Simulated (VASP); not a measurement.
# Al (Fm-3m) in VASP: notebook

Runs on Al. Level: r2SCAN. Tasks: single point, relaxation of cell and atoms.

All numbers are computed with VASP 6.6.1; they aren't measurements. Logs are shortened: lines on timing, memory, paths and dates and some standing lists are left out, and cuts for length are marked.

## (1) The cell of the first run

Symmetry: Fm-3m, No. 225, cubic system. Conventional cell: a = 3.991 Å, b = 3.991 Å, c = 3.991 Å, α = 90.00°, β = 90.00°, γ = 90.00°. Within 3.7 Å of Al (site symmetry m-3m) lie 12 Al at 2.82 Å.

## (2) Single point, r2SCAN

File POSCAR:

```
Al
1.0
    0.0000000000      1.9954661605      1.9954661605
    1.9954661605      0.0000000000      1.9954661605
    1.9954661605      1.9954661605      0.0000000000
Al
1
Direct
    0.0000000000      0.0000000000      0.0000000000
```

File INCAR.step1:

```
PREC     = Accurate       # precision mode
ENCUT    = 550            # plane-wave cutoff, eV
ISMEAR   = 0              # smearing method
SIGMA    = 0.1            # smearing width, eV
LREAL    = F              # projectors in reciprocal space
LASPH    = T              # aspherical terms in the spheres
NELM     = 120            # most SCF steps
NBANDS   = 8              # bands
GGA      = PE             # functional
ALGO     = Normal         # electronic algorithm
EDIFF    = 1E-5           # SCF threshold, eV
LWAVE    = T              # write WAVECAR
LCHARG   = F              # write CHGCAR
GGA_COMPAT= F
```

File INCAR.step2:

```
PREC     = Accurate       # precision mode
ENCUT    = 550            # plane-wave cutoff, eV
EDIFF    = 1E-6           # SCF threshold, eV
ISMEAR   = 0              # smearing method
SIGMA    = 0.1            # smearing width, eV
LREAL    = F              # projectors in reciprocal space
LASPH    = T              # aspherical terms in the spheres
NELM     = 120            # most SCF steps
ALGO     = Normal         # electronic algorithm
ISIF     = 2              # what is computed and relaxed
LWAVE    = F              # write WAVECAR
LCHARG   = T              # write CHGCAR
METAGGA  = R2SCAN         # meta-GGA
LMIXTAU  = T            
LELF     = T              # ELF
LVHAR    = T            
NBANDS   = 8              # bands
ISTART   = 1            
GGA_COMPAT= F
```

File KPOINTS:

```
regular mesh
0
Gamma
  18 18 18
```

Potentials or basis: VASP PAW PBE potentials, release 64 (Al).

The run is started by

```sh
cat potpaw_PBE.64/Al/POTCAR > POTCAR
cp INCAR.step1 INCAR
mpirun -np 1 vasp_std > vasp.out
cp INCAR.step2 INCAR
mpirun -np 1 vasp_std > vasp.out
```

OUTCAR:

```text
PREC = Accurate
   ENCUT = 550
   EDIFF = 1E-6
   ISMEAR = 0
   LREAL = F
   LASPH = T
   NELM = 120
   ISIF = 2
   METAGGA = R2SCAN
   ISTART = 1

 ion  position               nearest neighbor table
   1  0.000  0.000  0.000-

  LATTYP: Found a face centered cubic cell.
 ALAT       =     3.9909323210

  Lattice vectors:

 A1 = (   0.0000000000,   1.9954661605,   1.9954661605)
 A2 = (   1.9954661605,   0.0000000000,   1.9954661605)
 A3 = (   1.9954661605,   1.9954661605,   0.0000000000)

Analysis of symmetry for initial positions (statically):
=====================================================================
 Subroutine PRICEL returns:
 Original cell was already a primitive cell.

 Routine SETGRP: Setting up the symmetry group for a
 face centered cubic supercell.

 Subroutine GETGRP returns: Found 48 space group operations
 (whereof 48 operations were pure point group operations)
 out of a pool of 48 trial point group operations.

The static configuration has the point symmetry O_h .

Analysis of symmetry for dynamics (positions and initial velocities):
=====================================================================
 Subroutine PRICEL returns:
 Original cell was already a primitive cell.

 Routine SETGRP: Setting up the symmetry group for a
 face centered cubic supercell.

 Subroutine GETGRP returns: Found 48 space group operations
 (whereof 48 operations were pure point group operations)
 out of a pool of 48 trial point group operations.

The dynamic configuration has the point symmetry O_h .

 Subroutine INISYM returns: Found 48 space group operations
 (whereof 48 operations are pure point group operations),
 and found     1 'primitive' translations

----------------------------------------------------------------------------------------

                                     Primitive cell

  volume of cell :      15.8914

  direct lattice vectors                    reciprocal lattice vectors
     0.000000000  1.995466160  1.995466160    -0.250568018  0.250568018  0.250568018
     1.995466160  0.000000000  1.995466160     0.250568018 -0.250568018  0.250568018
     1.995466160  1.995466160  0.000000000     0.250568018  0.250568018 -0.250568018

  length of vectors
     2.822015307  2.822015307  2.822015307     0.433996537  0.433996537  0.433996537
[... 78 lines left out ...]
   NELM   =    120;   NELMIN=  2; NELMDL=  0     # of ELM steps
   EDIFF  = 0.1E-05   stopping-criterion for ELM
   LREAL  =      F    real-space projection
   EDIFFG = 0.1E-04   stopping-criterion for IOM
   NSW    =      0    number of steps for IOM
   IBRION =     -1    ionic relax: 0-MD 1-quasi-New 2-CG
   NFREE  =      0    steps in history (QN), initial steepest desc. (CG)
   ISIF   =      2    stress and relaxation
   ISYM   =      2    0-nonsym 1-usesym 2-fastsym
   POTIM  = 0.5000    time-step for ionic-motion
   TEBEG  =    0.0;   TEEND  =   0.0 temperature during run
   PSTRESS=    0.0 pullay stress
   NELECT =       3.0000    total number of electrons
   NUPDOWN=      -1.0000    fix difference up-down
   EMIN   =  10.00;   EMAX   =-10.00  energy-range for DOS
   EFERMI =   0.00;   METHOD = LEGACY
   ISMEAR =     0;   SIGMA  =   0.10  broadening in eV -4-tet -1-fermi 0-gaus
   EFERMI_NEDOS =   21; number of points for ismear=-14 and -15
   IALGO  =     38    algorithm
   IMIX   =      4    mixing-type and parameters
     AMIX     =   0.40;   BMIX     =  1.00
     AMIX_MAG =   1.60;   BMIX_MAG =  1.00
  volume/ion in A,a.u.               =      15.89       107.24
  Fermi-wavevector in a.u.,A,eV,Ry     =   0.939134  1.774706 11.999966  0.881973
  Thomas-Fermi vector in A             =   2.066416
   LORBIT       =      0    0 simple, 1 ext, 2 COOP (PROOUT), +10 PAW based schemes
   METAGGA = R2SCAN    functional components
   LHFCALC =     F    Hartree Fock is set to
   AEXX    =    0.0000 exact exchange contribution
   IVDW    =     0    specifies the selected vdW correction
   LEPSILON=     F    determine dielectric tensor
   LRPA    =     F    only Hartree local field effects (RPA)
 non-spin polarized calculation
 Gauss-broadening in eV      SIGMA  =   0.10
  energy-cutoff  :      550.00
  volume of cell :       15.89
 maximum number of plane-waves:       483
 NGX is ok and might be reduce to    24

 number of electron       3.0000000 magnetization

 Free energy of the ion-electron system (eV)
  ---------------------------------------------------
  ext. energy  EPLUGINS =         0.00000000
  ---------------------------------------------------
  free energy    TOTEN  =        -6.73695807 eV

  energy without entropy =       -6.73442087  energy(sigma->0) =       -6.73568947

 E-fermi :   8.4171     XC(G=0): -11.0462

 val. band max:        8.4042485108   @ k =  -0.3333   0.4444   0.1111
 cond. band min:       8.4540298515   @ k =  -0.3333   0.3889   0.0556
 fundamental gap:      0.0497813407
 Fermi energy:         8.4170788230

 k-point     1 :       0.0000    0.0000    0.0000
  band No.  band energies     occupation
      1      -3.6931      2.00000
      2      21.9499      0.00000
      3      21.9499      0.00000
      4      21.9499      0.00000
      5      24.1595      0.00000
      6      24.1596      0.00000
      7      24.1596      0.00000
      8      26.0504      0.00000
[... 243 lines left out ...]
 k-point    24 :      -0.2222    0.0556    0.0000
  band No.  band energies     occupation
      1      -1.9069      2.00000
      2      12.5835      0.00000
      3      18.5614      0.00000
      4      21.6377      0.00000
      5      23.5735      0.00000
      6      24.7072      0.00000
      7      25.2314      0.00000
      8      27.5780      0.00000

 [... further k-points ...]

------------------------ aborting loop because EDIFF is reached ----------------------------------------

  FORCE on cell =-STRESS in cart. coord.  units (eV):
  Direction    XX          YY          ZZ          XY          YZ          ZX
  --------------------------------------------------------------------------------------
  -------------------------------------------------------------------------------------
  Total       -0.0244914     -0.0244914     -0.0244914     -0.0000000     -0.0000000     -0.0000000
  in kB       -2.4692295     -2.4692295     -2.4692295     -0.0000000     -0.0000000     -0.0000000
  external PRESSURE =      -2.4692295 kB  Pullay stress =       0.0000000 kB

 VOLUME and BASIS-vectors are now :
 -----------------------------------------------------------------------------
  energy-cutoff  :      550.00
  volume of cell :       15.89
      direct lattice vectors                 reciprocal lattice vectors
     0.000000000  1.995466160  1.995466160    -0.250568018  0.250568018  0.250568018
     1.995466160  0.000000000  1.995466160     0.250568018 -0.250568018  0.250568018
     1.995466160  1.995466160  0.000000000     0.250568018  0.250568018 -0.250568018

 POSITION                                       TOTAL-FORCE (eV/Angst)
 -----------------------------------------------------------------------------------
      0.00000      0.00000      0.00000         0.000000     -0.000000      0.000000
 -----------------------------------------------------------------------------------
    total drift:                                0.000000      0.000000     -0.000000

  FREE ENERGIE OF THE ION-ELECTRON SYSTEM (eV)
  ---------------------------------------------------
  free  energy   TOTEN  =        -6.7369580708 eV

  energy  without entropy=       -6.7344208749  energy(sigma->0) =       -6.73568947
```

OUTCAR.step1:

```text
PREC = Accurate
   ENCUT = 550
   ISMEAR = 0
   LREAL = F
   LASPH = T
[... 480 lines left out ...]

 POSITION                                       TOTAL-FORCE (eV/Angst)
 -----------------------------------------------------------------------------------
      0.00000      0.00000      0.00000         0.000000      0.000000      0.000000
 -----------------------------------------------------------------------------------
    total drift:                               -0.000000      0.000000     -0.000000

  FREE ENERGIE OF THE ION-ELECTRON SYSTEM (eV)
  ---------------------------------------------------
  free  energy   TOTEN  =        -3.7389313403 eV

  energy  without entropy=       -3.7359644716  energy(sigma->0) =       -3.73744791
```

It took 51 s on 1 thread of Intel Xeon (Emerald Rapids), shared host; peak memory 0.15 GiB.

Results:

* Free energy: -6.7370 eV
* Pressure: -0.2 GPa
* Band gap on the k mesh: zero (an odd number of electrons rules out a gap without spin polarisation)

Caveat: the PAW data sets were made with another functional, which shifts forces and pressure a little.

## (3) Relaxation of cell and atoms, r2SCAN

This run uses another cell than the first one, of 16.24 Å³/atom.

File POSCAR:

```
Al
1.0
    0.0000000000      2.0100000000      2.0100000000
    2.0100000000      0.0000000000      2.0100000000
    2.0100000000      2.0100000000      0.0000000000
Al
1
Direct
    0.0000000000      0.0000000000      0.0000000000
```

File INCAR.step1:

```
PREC = Accurate
ENCUT = 550
ISMEAR = 0
SIGMA = 0.1
LREAL = F
LASPH = T
NELM = 120
GGA = PE
ALGO = Normal
EDIFF = 1E-5
LWAVE = T
LCHARG = F
GGA_COMPAT = F
IBRION = 2
ISIF = 3
EDIFFG = -0.005
NELMIN = 4
NSW = 100
```

File INCAR.step2:

```
PREC = Accurate
ENCUT = 550
EDIFF = 1E-7
ISMEAR = 0
SIGMA = 0.1
LREAL = F
LASPH = T
NELM = 120
ALGO = Normal
ISIF = 3
LWAVE = F
LCHARG = F
METAGGA = R2SCAN
LMIXTAU = T
IBRION = 2
NSW = 100
EDIFFG = -0.002
ISTART = 1
GGA_COMPAT = F
NELMIN = 4
```

File KPOINTS:

```
Automatic mesh
0
Gamma
  18 18 18
```

Potentials or basis: VASP PAW PBE potentials, release 64 (Al).

The run is started by

```sh
cat potpaw_PBE.64/Al/POTCAR > POTCAR
cp INCAR.step1 INCAR
mpirun -np 1 vasp_std > vasp.out
cp INCAR.step2 INCAR
mpirun -np 1 vasp_std > vasp.out
```

OUTCAR:

```text
PREC = Accurate
   ENCUT = 550
   EDIFF = 1E-7
   ISMEAR = 0
   LREAL = F
   LASPH = T
   NELM = 120
   ISIF = 3
   METAGGA = R2SCAN
   IBRION = 2
   NSW = 100
   EDIFFG = -0.002
   ISTART = 1
   NELMIN = 4

 ion  position               nearest neighbor table
   1  0.000  0.000  0.000-

  LATTYP: Found a face centered cubic cell.
 ALAT       =     4.0200000000

  Lattice vectors:

 A1 = (   0.0000000000,   2.0100000000,   2.0100000000)
 A2 = (   2.0100000000,   0.0000000000,   2.0100000000)
 A3 = (   2.0100000000,   2.0100000000,   0.0000000000)

Analysis of symmetry for initial positions (statically):
=====================================================================
[... 278 lines left out ...]

 Free energy of the ion-electron system (eV)
  ---------------------------------------------------
  ext. energy  EPLUGINS =         0.00000000
  ---------------------------------------------------
  free energy    TOTEN  =        -6.73700385 eV

  energy without entropy =       -6.73448569  energy(sigma->0) =       -6.73574477

 E-fermi :   8.4452     XC(G=0): -11.0560

 val. band max:        8.4365923647   @ k =  -0.3333   0.4444   0.1111
 cond. band min:       8.4861745484   @ k =  -0.3333   0.3889   0.0556
 fundamental gap:      0.0495821837
 Fermi energy:         8.4451517383

 k-point     1 :       0.0000    0.0000    0.0000
  band No.  band energies     occupation
      1      -3.6841      2.00000
      2      21.9929      0.00000
      3      21.9929      0.00000
      4      21.9929      0.00000
      5      24.2245      0.00000
[... 177 lines left out ...]
 k-point    24 :      -0.2222    0.0556    0.0000
  band No.  band energies     occupation
      1      -1.8949      2.00000
      2      12.6174      0.00000
      3      18.6062      0.00000
      4      21.6859      0.00000
      5      23.6274      0.00000

 [... further k-points ...]
[... 5 lines left out ...]
  --------------------------------------------------------------------------------------
  -------------------------------------------------------------------------------------
  Total       -0.0013995     -0.0013995     -0.0013995      0.0000000     -0.0000000      0.0000000
  in kB       -0.1414673     -0.1414673     -0.1414673      0.0000000     -0.0000000      0.0000000
  external PRESSURE =      -0.1414673 kB  Pullay stress =       0.0000000 kB
[... 16 lines left out ...]
  FREE ENERGIE OF THE ION-ELECTRON SYSTEM (eV)
  ---------------------------------------------------
  free  energy   TOTEN  =        -6.7370038514 eV

  energy  without entropy=       -6.7344856934  energy(sigma->0) =       -6.73574477

 reached required accuracy - stopping structural energy minimisation
```

OUTCAR.step1:

```text
PREC = Accurate
   ENCUT = 550
   ISMEAR = 0
   LREAL = F
   LASPH = T
   NELM = 120
   GGA = PE
[... 479 lines left out ...]
  -------------------------------------------------------------------------------------
  Total       -0.0002843     -0.0002843     -0.0002843      0.0000000      0.0000000     -0.0000000
  in kB       -0.0276125     -0.0276125     -0.0276125      0.0000000      0.0000000     -0.0000000
  external PRESSURE =      -0.0276125 kB  Pullay stress =       0.0000000 kB
[... 16 lines left out ...]
  FREE ENERGIE OF THE ION-ELECTRON SYSTEM (eV)
  ---------------------------------------------------
  free  energy   TOTEN  =        -3.7445338480 eV

  energy  without entropy=       -3.7416069687  energy(sigma->0) =       -3.74307041

 reached required accuracy - stopping structural energy minimisation
```

It took 1.9 min on 1 thread of Intel Xeon (Emerald Rapids), shared host; peak memory 0.15 GiB.

Results:

```yaml
Free_energy: -6.7370 eV
Relaxed_volume: 15.85 Å³/atom
Relaxed_cell: a = 2.820 Å, b = 2.820 Å, c = 2.820 Å, α = 60.00°, β = 60.00°, γ = 60.00°
Space_group_after_relaxing_to_0.1_Å: Fm-3m (No. 225)
Energy_gained_by_relaxing: 2.8 meV/atom
Ionic_steps: 4
Pressure_after_relaxing: 0.0 GPa
Band_gap_on_the_k_mesh: zero (an odd number of electrons rules out a gap without spin polarisation)
```

Step by step:
| step | energy change (eV) | largest force (eV/Å) | pressure (GPa) | volume (Å³) |
| --- | --- | --- | --- | --- |
| 1 | 0.0000 | 0.0000 | -2.15 | 16.24 |
| 2 | -0.0026 | 0.0000 | 0.68 | 15.73 |
| 3 | -0.0028 | 0.0000 | 0.03 | 15.84 |
| 4 | -0.0028 | 0.0000 | -0.01 | 15.85 |

Final structure:
```
CELL_PARAMETERS angstrom
0.00000 1.99373 1.99373
1.99373 0.00000 1.99373
1.99373 1.99373 0.00000
ATOMIC_POSITIONS crystal
Al 0.00000 0.00000 0.00000
```

Levels at points of the mesh, in eV from the Fermi level:
```
           k point  band 1  band 2  band 3  band 4  band 5
(0.00, 0.00, 0.00)  -12.13   13.55   13.55   13.55   15.78
(0.50, 0.00, 0.00)   -5.17   -4.59   12.27   12.27   12.77
(0.50, 0.50, 0.00)   -3.26   -1.67    5.47    6.20    6.20
```

Caveat: the PAW data sets were made with another functional, which shifts forces and pressure a little.

The gap in the log of VASP goes by the Fermi energy; the results here count the filled bands.